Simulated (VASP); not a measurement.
# SbW (F-43m) in VASP: further runs

The runs below take SbW through single point, with r2SCAN+U, PBE.

Everything below comes from runs of VASP 6.6.1. Logs are shortened: lines on timing, memory, paths and dates and some standing lists are left out, and cuts for length are marked.

### 1 The cell of the first run

It takes space group F-43m (No. 216, cubic). Conventional cell: a = 6.108 Å, b = 6.108 Å, c = 6.108 Å, α = 90.00°, β = 90.00°, γ = 90.00°. W (site symmetry -43m) has 4 Sb at 2.64 Å within 3.5 Å. Within 3.5 Å of Sb (site symmetry -43m) lie 4 W at 2.64 Å.

### 2 Single point, r2SCAN+U

The input, POSCAR:

```
SbW
1.0
    0.0000000000      3.0537902420      3.0537902420
    3.0537902420      0.0000000000      3.0537902420
    3.0537902420      3.0537902420      0.0000000000
W Sb
1 1
Direct
    0.0000000000      0.0000000000      0.0000000000
    0.2500000000      0.2500000000      0.2500000000
```

The input, INCAR.step1:

```
SYSTEM = SbW
PREC     = Accurate       ! precision mode
ENCUT    = 550            ! plane-wave cutoff, eV
ISMEAR   = 0              ! smearing method
SIGMA    = 0.05           ! smearing width, eV
LREAL    = .FALSE.        ! projectors in reciprocal space
LASPH    = .TRUE.         ! aspherical terms in the spheres
NELM     = 200            ! most SCF steps
LMAXMIX  = 4              ! l up to which the mixer works
LDAU     = .TRUE.         ! DFT+U
LDAUTYPE = 2            
LDAUL    = 2 -1           ! shell
LDAUU    = 6 0            ! U, eV
LDAUJ    = 0 0          
NBANDS   = 16             ! bands
GGA      = PE             ! functional
ALGO     = Normal         ! electronic algorithm
EDIFF    = 1E-5           ! SCF threshold, eV
LWAVE    = .TRUE.         ! write WAVECAR
LCHARG   = .FALSE.        ! write CHGCAR
GGA_COMPAT= .FALSE.
```

The input, INCAR.step2:

```
SYSTEM = SbW
PREC     = Accurate       ! precision mode
ENCUT    = 550            ! plane-wave cutoff, eV
EDIFF    = 1E-6           ! SCF threshold, eV
ISMEAR   = 0              ! smearing method
SIGMA    = 0.05           ! smearing width, eV
LREAL    = .FALSE.        ! projectors in reciprocal space
LASPH    = .TRUE.         ! aspherical terms in the spheres
NELM     = 200            ! most SCF steps
ALGO     = Normal         ! electronic algorithm
ISIF     = 2              ! what is computed and relaxed
LWAVE    = .FALSE.        ! write WAVECAR
LCHARG   = .FALSE.        ! write CHGCAR
LMAXMIX  = 4              ! l up to which the mixer works
LDAU     = .TRUE.         ! DFT+U
LDAUTYPE = 2            
LDAUL    = 2 -1           ! shell
LDAUU    = 6 0            ! U, eV
LDAUJ    = 0 0          
LDAUPRINT= 1            
METAGGA  = R2SCAN         ! meta-GGA
LMIXTAU  = .TRUE.       
NBANDS   = 16             ! bands
ISTART   = 1            
GGA_COMPAT= .FALSE.
```

The input, KPOINTS:

```
regular mesh
0
G
  10 10 10
  0 0 0
```

Potentials or basis: VASP PAW PBE potentials, release 64 (W_sv, Sb).

Launch:

```sh
> cat potpaw_PBE.64/W_sv/POTCAR potpaw_PBE.64/Sb/POTCAR > POTCAR
> cp INCAR.step1 INCAR
> mpirun -np 1 vasp_std > vasp.out
> cp INCAR.step2 INCAR
> mpirun -np 1 vasp_std > vasp.out
```

OUTCAR:

```text
SYSTEM = SbW
   PREC = Accurate
   ENCUT = 550
   EDIFF = 1E-6
   ISMEAR = 0
   LREAL = .FALSE.
   LASPH = .TRUE.
   NELM = 200
   ISIF = 2
   METAGGA = R2SCAN
   ISTART = 1

 ion  position               nearest neighbor table
   1  0.000  0.000  0.000-   2 2.64   2 2.64   2 2.64   2 2.64
   2  0.250  0.250  0.250-   1 2.64   1 2.64   1 2.64   1 2.64

  LATTYP: Found a face centered cubic cell.
 ALAT       =     6.1075804840

  Lattice vectors:

 A1 = (   0.0000000000,   3.0537902420,   3.0537902420)
 A2 = (   3.0537902420,   0.0000000000,   3.0537902420)
 A3 = (   3.0537902420,   3.0537902420,   0.0000000000)

Analysis of symmetry for initial positions (statically):
=====================================================================
 Subroutine PRICEL returns:
 Original cell was already a primitive cell.

 Routine SETGRP: Setting up the symmetry group for a
 face centered cubic supercell.

 Subroutine GETGRP returns: Found 24 space group operations
 (whereof 24 operations were pure point group operations)
 out of a pool of 48 trial point group operations.

The static configuration has the point symmetry T_d .

Analysis of symmetry for dynamics (positions and initial velocities):
=====================================================================
 Subroutine PRICEL returns:
 Original cell was already a primitive cell.

 Routine SETGRP: Setting up the symmetry group for a
 face centered cubic supercell.

 Subroutine GETGRP returns: Found 24 space group operations
 (whereof 24 operations were pure point group operations)
 out of a pool of 48 trial point group operations.

The dynamic configuration has the point symmetry T_d .

 Subroutine INISYM returns: Found 24 space group operations
 (whereof 24 operations are pure point group operations),
 and found     1 'primitive' translations

----------------------------------------------------------------------------------------

                                     Primitive cell

  volume of cell :      56.9571

  direct lattice vectors                    reciprocal lattice vectors
     0.000000000  3.053790242  3.053790242    -0.163730957  0.163730957  0.163730957
     3.053790242  0.000000000  3.053790242     0.163730957 -0.163730957  0.163730957
     3.053790242  3.053790242  0.000000000     0.163730957  0.163730957 -0.163730957

  length of vectors
     4.318711577  4.318711577  4.318711577     0.283590337  0.283590337  0.283590337

  position of ions in fractional coordinates (direct lattice)
     0.000000000  0.000000000  0.000000000
     0.250000000  0.250000000  0.250000000

  ion indices of the primitive-cell ions
   primitive index   ion index
                 1           1
                 2           2

----------------------------------------------------------------------------------------

 KPOINTS: regular mesh

Automatic generation of k-mesh.
 Grid dimensions read from file:
 generate k-points for:   10   10   10

 Generating k-lattice:

  Cartesian coordinates                     Fractional coordinates (reciprocal lattice)
    -0.016373096  0.016373096  0.016373096     0.100000000  0.000000000  0.000000000
     0.016373096 -0.016373096  0.016373096     0.000000000  0.100000000  0.000000000
     0.016373096  0.016373096 -0.016373096     0.000000000  0.000000000  0.100000000

  Length of vectors
     0.028359034  0.028359034  0.028359034

  Shift w.r.t. Gamma in fractional coordinates (k-lattice)
     0.000000000  0.000000000  0.000000000

[... 36 lines left out ...]
   dimension x,y,z NGXF=    72 NGYF=   72 NGZF=   72
   ions per type =               1   1
   NGX,Y,Z   is equivalent  to a cutoff of  13.86, 13.86, 13.86 a.u.
   NGXF,Y,Z  is equivalent  to a cutoff of  27.72, 27.72, 27.72 a.u.
 SYSTEM =  SbW
   PREC   = accura    normal or accurate (medium, high low for compatibility)
   ISTART =      1    job   : 0-new  1-cont  2-samecut
   ICHARG =      0    charge: 1-file 2-atom 10-const
   ISPIN  =      1    spin polarized calculation?
   LNONCOLLINEAR =      F non collinear calculations
   LSORBIT =      F    spin-orbit coupling
   LASPH  =      T    aspherical Exc in radial PAW
   ENCUT  =  550.0 eV  40.42 Ry    6.36 a.u.   8.26  8.26  8.26*2*pi/ulx,y,z
   NELM   =    200;   NELMIN=  2; NELMDL=  0     # of ELM steps
   EDIFF  = 0.1E-05   stopping-criterion for ELM
   LREAL  =      F    real-space projection
   EDIFFG = 0.1E-04   stopping-criterion for IOM
   NSW    =      0    number of steps for IOM
   IBRION =     -1    ionic relax: 0-MD 1-quasi-New 2-CG
   NFREE  =      0    steps in history (QN), initial steepest desc. (CG)
   ISIF   =      2    stress and relaxation
   ISYM   =      2    0-nonsym 1-usesym 2-fastsym
   POTIM  = 0.5000    time-step for ionic-motion
   TEBEG  =    0.0;   TEEND  =   0.0 temperature during run
   PSTRESS=    0.0 pullay stress
   NELECT =      19.0000    total number of electrons
   NUPDOWN=      -1.0000    fix difference up-down
   EMIN   =  10.00;   EMAX   =-10.00  energy-range for DOS
   EFERMI =   0.00;   METHOD = LEGACY
   ISMEAR =     0;   SIGMA  =   0.05  broadening in eV -4-tet -1-fermi 0-gaus
   EFERMI_NEDOS =   21; number of points for ismear=-14 and -15
   IALGO  =     38    algorithm
   IMIX   =      4    mixing-type and parameters
     AMIX     =   0.40;   BMIX     =  1.00
     AMIX_MAG =   1.60;   BMIX_MAG =  1.00
  volume/ion in A,a.u.               =      28.48       192.18
  Fermi-wavevector in a.u.,A,eV,Ry     =   1.135386  2.145568 17.539286  1.289101
  Thomas-Fermi vector in A             =   2.272091
   LORBIT       =      0    0 simple, 1 ext, 2 COOP (PROOUT), +10 PAW based schemes
 LDA+U is selected, type is set to LDAUTYPE =  2
   angular momentum for each species LDAUL =     2   -1
   U (eV)           for each species LDAUU =   6.0  0.0
   J (eV)           for each species LDAUJ =   0.0  0.0
   METAGGA = R2SCAN    functional components
   LHFCALC =     F    Hartree Fock is set to
   AEXX    =    0.0000 exact exchange contribution
   IVDW    =     0    specifies the selected vdW correction
   LEPSILON=     F    determine dielectric tensor
   LRPA    =     F    only Hartree local field effects (RPA)
 non-spin polarized calculation
 Gauss-broadening in eV      SIGMA  =   0.05
  energy-cutoff  :      550.00
  volume of cell :       56.96
 maximum number of plane-waves:      1695
 NGX is ok and might be reduce to    36

atom =   1  type =  1  l = 2

 onsite density matrix

spin component  1

  0.4296 -0.0000  0.0000 -0.0000 -0.0000
 -0.0000  0.4296  0.0000  0.0000  0.0000
  0.0000  0.0000  0.1744  0.0000  0.0000
 -0.0000  0.0000  0.0000  0.4296  0.0000
 -0.0000  0.0000  0.0000  0.0000  0.1744

spin component  2

  0.4296 -0.0000  0.0000 -0.0000 -0.0000
 -0.0000  0.4296  0.0000  0.0000  0.0000
  0.0000  0.0000  0.1744  0.0000  0.0000
 -0.0000  0.0000  0.0000  0.4296  0.0000
 -0.0000  0.0000  0.0000  0.0000  0.1744

 occupancies and eigenvectors

  o =  0.1744  v =  0.0000 -0.0000 -0.8525 -0.0000  0.5227  0.0000  0.0000  0.0000  0.0000  0.0000      0.0000  0.0000  0.0000  0.0000  0.0000  0.0000  0.0000  0.0000  0.0000  0.0000
  o =  0.1744  v =  0.0000  0.0000  0.0000  0.0000  0.0000  0.0000 -0.0000 -0.8525 -0.0000  0.5227      0.0000  0.0000  0.0000  0.0000  0.0000  0.0000  0.0000  0.0000  0.0000  0.0000
  o =  0.1744  v =  0.0000 -0.0000  0.5227  0.0000  0.8525  0.0000  0.0000  0.0000  0.0000  0.0000      0.0000  0.0000  0.0000  0.0000  0.0000  0.0000  0.0000  0.0000  0.0000  0.0000
  o =  0.1744  v =  0.0000  0.0000  0.0000  0.0000  0.0000  0.0000 -0.0000  0.5227  0.0000  0.8525      0.0000  0.0000  0.0000  0.0000  0.0000  0.0000  0.0000  0.0000  0.0000  0.0000
  o =  0.4296  v =  0.0000  0.0000  0.0000  0.0000  0.0000  0.0000 -0.7624  0.0000  0.6471 -0.0000      0.0000  0.0000  0.0000  0.0000  0.0000  0.0000  0.0000  0.0000  0.0000  0.0000
  o =  0.4296  v =  0.0000 -0.7624  0.0000  0.6471 -0.0000  0.0000  0.0000  0.0000  0.0000  0.0000      0.0000  0.0000  0.0000  0.0000  0.0000  0.0000  0.0000  0.0000  0.0000  0.0000
  o =  0.4296  v =  0.0000  0.0000  0.0000  0.0000  0.0000  0.0000 -0.6471  0.0000 -0.7624 -0.0000      0.0000  0.0000  0.0000  0.0000  0.0000  0.0000  0.0000  0.0000  0.0000  0.0000
  o =  0.4296  v =  0.0000 -0.6471  0.0000 -0.7624 -0.0000  0.0000  0.0000  0.0000  0.0000  0.0000      0.0000  0.0000  0.0000  0.0000  0.0000  0.0000  0.0000  0.0000  0.0000  0.0000
  o =  0.4296  v =  1.0000  0.0000  0.0000  0.0000  0.0000  0.0000  0.0000  0.0000  0.0000  0.0000      0.0000  0.0000  0.0000  0.0000  0.0000  0.0000  0.0000  0.0000  0.0000  0.0000
  o =  0.4296  v =  0.0000  0.0000  0.0000  0.0000  0.0000  1.0000  0.0000  0.0000  0.0000  0.0000      0.0000  0.0000  0.0000  0.0000  0.0000  0.0000  0.0000  0.0000  0.0000  0.0000

 number of electron      19.0000002 magnetization

 Free energy of the ion-electron system (eV)
  ---------------------------------------------------
  ext. energy  EPLUGINS =         0.00000000
  ---------------------------------------------------
  free energy    TOTEN  =       -66.89157622 eV

  energy without entropy =      -66.88811481  energy(sigma->0) =      -66.88984551

 E-fermi :   6.3118     XC(G=0): -10.4890

 val. band max:        6.3080322912   @ k =   0.4000   0.1000   0.0000
 cond. band min:       6.3395280817   @ k =  -0.4000   0.4000   0.0000
 fundamental gap:      0.0314957906
 Fermi energy:         6.3118126865

 k-point     1 :       0.0000    0.0000    0.0000
  band No.  band energies     occupation
      1     -70.8939      2.00000
      2     -34.4267      2.00000
      3     -34.4267      2.00000
      4     -34.4267      2.00000
      5      -5.4147      2.00000
      6       2.4985      2.00000
[... 433 lines left out ...]
      3     -34.4331      2.00000
      4     -34.4326      2.00000
      5      -4.0762      2.00000
      6       1.1636      2.00000
[... 8 lines left out ...]
     15      13.0096      0.00000
     16      15.7431      0.00000

 [... further k-points ...]

------------------------ aborting loop because EDIFF is reached ----------------------------------------

  FORCE on cell =-STRESS in cart. coord.  units (eV):
  Direction    XX          YY          ZZ          XY          YZ          ZX
  --------------------------------------------------------------------------------------
  -------------------------------------------------------------------------------------
  Total        1.2281086      1.2281086      1.2281086      0.0000000      0.0000000      0.0000000
  in kB       34.5461589     34.5461589     34.5461589      0.0000000      0.0000000      0.0000000
  external PRESSURE =      34.5461589 kB  Pullay stress =       0.0000000 kB

 VOLUME and BASIS-vectors are now :
 -----------------------------------------------------------------------------
  energy-cutoff  :      550.00
  volume of cell :       56.96
      direct lattice vectors                 reciprocal lattice vectors
     0.000000000  3.053790242  3.053790242    -0.163730957  0.163730957  0.163730957
     3.053790242  0.000000000  3.053790242     0.163730957 -0.163730957  0.163730957
     3.053790242  3.053790242  0.000000000     0.163730957  0.163730957 -0.163730957

 POSITION                                       TOTAL-FORCE (eV/Angst)
 -----------------------------------------------------------------------------------
      0.00000      0.00000      0.00000        -0.000000     -0.000000     -0.000000
      1.52690      1.52690      1.52690         0.000000      0.000000      0.000000
 -----------------------------------------------------------------------------------
    total drift:                                0.000000      0.000000      0.000000

  FREE ENERGIE OF THE ION-ELECTRON SYSTEM (eV)
  ---------------------------------------------------
  free  energy   TOTEN  =       -66.8915762209 eV

  energy  without entropy=      -66.8881148063  energy(sigma->0) =      -66.88984551
```

It took 4 min on 1 thread of Intel Xeon 8481C, shared host; peak memory 0.24 GiB.

Results:

```yaml
Free_energy: -66.8916 eV
Pressure: 3.5 GPa
Band_gap_on_the_k_mesh: zero (an odd number of electrons rules out a gap without spin polarisation)
```

Eigenvalues of the final occupation matrices:
```
    site  spin  trace               eigenvalues
site 1 d     1   1.64  0.17 0.17 0.43 0.43 0.43
site 1 d     2   1.64  0.17 0.17 0.43 0.43 0.43
```

Caveat: the cell stands under pressure; the PAW data sets were made with another functional, which shifts forces and pressure a little; spin-orbit coupling is left out, which moves the levels of the heavy elements; an odd number of electrons without spin polarisation forces a metal; a magnetic or distorted state may lie lower; U without spin polarisation on a metal has little footing; the U is typed as a test and isn't derived for this compound.

[end of part 1 of 2]

The gap in the log of VASP goes by the Fermi energy; the results here count the filled bands.